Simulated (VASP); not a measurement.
# InSb (F-43m) in VASP: single point with PBEsol

Aim: the single point of InSb with PBEsol.

All numbers are computed with VASP 6.6.1; they aren't measurements. Logs are shortened: lines on timing, memory, paths and dates and some standing lists are left out, and cuts for length are marked.

### Step 1. The cell of the first run

It takes space group F-43m (No. 216, cubic). Conventional cell: a = 6.479 Å, b = 6.479 Å, c = 6.479 Å, α = 90.00°, β = 90.00°, γ = 90.00°. Within 3.7 Å of In (site symmetry -43m) lie 4 Sb at 2.81 Å. Within 3.7 Å of Sb (site symmetry -43m) lie 4 In at 2.81 Å.

### Step 2. Single point, PBEsol

Contents of INCAR:

```
  PREC = Accurate
  ENCUT = 500
  EDIFF = 1E-6
  ISMEAR = 0
  SIGMA = 0.01
  LREAL = False
  LASPH = True
  NELM = 120
  ALGO = Normal
  ISIF = 2
  LWAVE = False
  LCHARG = False
  GGA = PS
  NBANDS = 16
  GGA_COMPAT = False
```

Contents of KPOINTS:

```
Automatic mesh
0
Gamma
  10 10 10
```

Contents of POSCAR:

```
InSb
1.0
    0.0000000000      3.2395000000      3.2395000000
    3.2395000000      0.0000000000      3.2395000000
    3.2395000000      3.2395000000      0.0000000000
In Sb
1 1
Direct
    0.0000000000      0.0000000000      0.0000000000
    0.2500000000      0.2500000000      0.2500000000
```

Potentials or basis: VASP PAW PBE potentials, release 64 (In_d, Sb).

Launch:

```
cat potpaw_PBE.64/In_d/POTCAR potpaw_PBE.64/Sb/POTCAR > POTCAR
mpirun -np 1 vasp_std > vasp.out
```

OUTCAR:

```text
PREC = Accurate
   ENCUT = 500
   EDIFF = 1E-6
   ISMEAR = 0
   LREAL = False
   LASPH = True
   NELM = 120
   ISIF = 2
   GGA = PS

 ion  position               nearest neighbor table
   1  0.000  0.000  0.000-   2 2.81   2 2.81   2 2.81   2 2.81
   2  0.250  0.250  0.250-   1 2.81   1 2.81   1 2.81   1 2.81

  LATTYP: Found a face centered cubic cell.
 ALAT       =     6.4790000000

  Lattice vectors:

 A1 = (   0.0000000000,   3.2395000000,   3.2395000000)
 A2 = (   3.2395000000,   0.0000000000,   3.2395000000)
 A3 = (   3.2395000000,   3.2395000000,   0.0000000000)

Analysis of symmetry for initial positions (statically):
=====================================================================
 Subroutine PRICEL returns:
 Original cell was already a primitive cell.

 Routine SETGRP: Setting up the symmetry group for a
 face centered cubic supercell.

 Subroutine GETGRP returns: Found 24 space group operations
 (whereof 24 operations were pure point group operations)
 out of a pool of 48 trial point group operations.

The static configuration has the point symmetry T_d .

Analysis of symmetry for dynamics (positions and initial velocities):
=====================================================================
 Subroutine PRICEL returns:
 Original cell was already a primitive cell.

 Routine SETGRP: Setting up the symmetry group for a
 face centered cubic supercell.

 Subroutine GETGRP returns: Found 24 space group operations
 (whereof 24 operations were pure point group operations)
 out of a pool of 48 trial point group operations.

The dynamic configuration has the point symmetry T_d .

 Subroutine INISYM returns: Found 24 space group operations
 (whereof 24 operations are pure point group operations),
 and found     1 'primitive' translations

----------------------------------------------------------------------------------------

                                     Primitive cell

  volume of cell :      67.9930

  direct lattice vectors                    reciprocal lattice vectors
     0.000000000  3.239500000  3.239500000    -0.154344806  0.154344806  0.154344806
     3.239500000  0.000000000  3.239500000     0.154344806 -0.154344806  0.154344806
     3.239500000  3.239500000  0.000000000     0.154344806  0.154344806 -0.154344806

  length of vectors
     4.581344835  4.581344835  4.581344835     0.267333046  0.267333046  0.267333046

[... 78 lines left out ...]
   ENCUT  =  500.0 eV  36.75 Ry    6.06 a.u.   8.35  8.35  8.35*2*pi/ulx,y,z
   NELM   =    120;   NELMIN=  2; NELMDL= -5     # of ELM steps
   EDIFF  = 0.1E-05   stopping-criterion for ELM
   LREAL  =      F    real-space projection
   EDIFFG = 0.1E-04   stopping-criterion for IOM
   NSW    =      0    number of steps for IOM
   IBRION =     -1    ionic relax: 0-MD 1-quasi-New 2-CG
   NFREE  =      0    steps in history (QN), initial steepest desc. (CG)
   ISIF   =      2    stress and relaxation
   ISYM   =      2    0-nonsym 1-usesym 2-fastsym
   POTIM  = 0.5000    time-step for ionic-motion
   TEBEG  =    0.0;   TEEND  =   0.0 temperature during run
   PSTRESS=    0.0 pullay stress
   NELECT =      18.0000    total number of electrons
   NUPDOWN=      -1.0000    fix difference up-down
   EMIN   =  10.00;   EMAX   =-10.00  energy-range for DOS
   EFERMI =   0.00;   METHOD = LEGACY
   ISMEAR =     0;   SIGMA  =   0.01  broadening in eV -4-tet -1-fermi 0-gaus
   EFERMI_NEDOS =   21; number of points for ismear=-14 and -15
   IALGO  =     38    algorithm
   IMIX   =      4    mixing-type and parameters
     AMIX     =   0.40;   BMIX     =  1.00
     AMIX_MAG =   1.60;   BMIX_MAG =  1.00
  volume/ion in A,a.u.               =      34.00       229.42
  Fermi-wavevector in a.u.,A,eV,Ry     =   1.051181  1.986445 15.034198  1.104982
  Thomas-Fermi vector in A             =   2.186214
   LORBIT       =      0    0 simple, 1 ext, 2 COOP (PROOUT), +10 PAW based schemes
   GGA     = PS    functional components
   LHFCALC =     F    Hartree Fock is set to
   AEXX    =    0.0000 exact exchange contribution
   IVDW    =     0    specifies the selected vdW correction
   LEPSILON=     F    determine dielectric tensor
   LRPA    =     F    only Hartree local field effects (RPA)
 non-spin polarized calculation
 Gauss-broadening in eV      SIGMA  =   0.01
  energy-cutoff  :      500.00
  volume of cell :       67.99
 maximum number of plane-waves:      1759
 NGX is ok and might be reduce to    36

 number of electron      17.9999993 magnetization

 Free energy of the ion-electron system (eV)
  ---------------------------------------------------
  ext. energy  EPLUGINS =         0.00000000
  ---------------------------------------------------
  free energy    TOTEN  =        -7.69597491 eV

  energy without entropy =       -7.69595949  energy(sigma->0) =       -7.69596720

 E-fermi :   4.9652     XC(G=0):  -8.8691

 val. band max:        4.9622037079   @ k =   0.0000   0.0000   0.0000
 cond. band min:       5.4334228031   @ k =   0.5000   0.0000   0.0000
 fundamental gap:      0.4712190952
 Fermi energy:         4.9652493231

 k-point     1 :       0.0000    0.0000    0.0000
  band No.  band energies     occupation
      1      -9.5790      2.00000
      2      -9.5790      2.00000
      3      -9.5790      2.00000
      4      -9.4924      2.00000
      5      -9.4924      2.00000
      6      -5.7873      2.00000
[... 433 lines left out ...]
      3      -9.5444      2.00000
      4      -9.5065      2.00000
      5      -9.4856      2.00000
      6      -4.4133      2.00000
[... 8 lines left out ...]
     15      14.5818      0.00000
     16      14.9540      0.00000

 [... further k-points ...]

------------------------ aborting loop because EDIFF is reached ----------------------------------------

  FORCE on cell =-STRESS in cart. coord.  units (eV):
  Direction    XX          YY          ZZ          XY          YZ          ZX
  --------------------------------------------------------------------------------------
  -------------------------------------------------------------------------------------
  Total        0.3604892      0.3604892      0.3604892      0.0000000      0.0000000      0.0000000
  in kB        8.4945213      8.4945213      8.4945213      0.0000000      0.0000000      0.0000000
  external PRESSURE =       8.4945213 kB  Pullay stress =       0.0000000 kB

 VOLUME and BASIS-vectors are now :
 -----------------------------------------------------------------------------
  energy-cutoff  :      500.00
  volume of cell :       67.99
      direct lattice vectors                 reciprocal lattice vectors
     0.000000000  3.239500000  3.239500000    -0.154344806  0.154344806  0.154344806
     3.239500000  0.000000000  3.239500000     0.154344806 -0.154344806  0.154344806
     3.239500000  3.239500000  0.000000000     0.154344806  0.154344806 -0.154344806

 POSITION                                       TOTAL-FORCE (eV/Angst)
 -----------------------------------------------------------------------------------
      0.00000      0.00000      0.00000        -0.000000     -0.000000     -0.000000
      1.61975      1.61975      1.61975         0.000000      0.000000      0.000000
 -----------------------------------------------------------------------------------
    total drift:                                0.000000      0.000000      0.000000

  FREE ENERGIE OF THE ION-ELECTRON SYSTEM (eV)
  ---------------------------------------------------
  free  energy   TOTEN  =        -7.6959749120 eV

  energy  without entropy=       -7.6959594857  energy(sigma->0) =       -7.69596720
```

Run time: 38 s. Hardware: 1 thread of Intel Xeon (Emerald Rapids), shared host; peak memory 0.23 GiB.

What came out:

```
Free energy            : -7.6960 eV
Pressure               : 0.8 GPa
Band gap on the k mesh : zero (filled and empty bands touch)
```

Caveat: semilocal functionals underestimate gaps, and a narrow one can read as zero; the PAW data sets were made with another functional, which shifts forces and pressure a little; spin-orbit coupling is left out, which moves the levels of the heavy elements.

The gap in the log of VASP goes by the Fermi energy; the results here count the filled bands.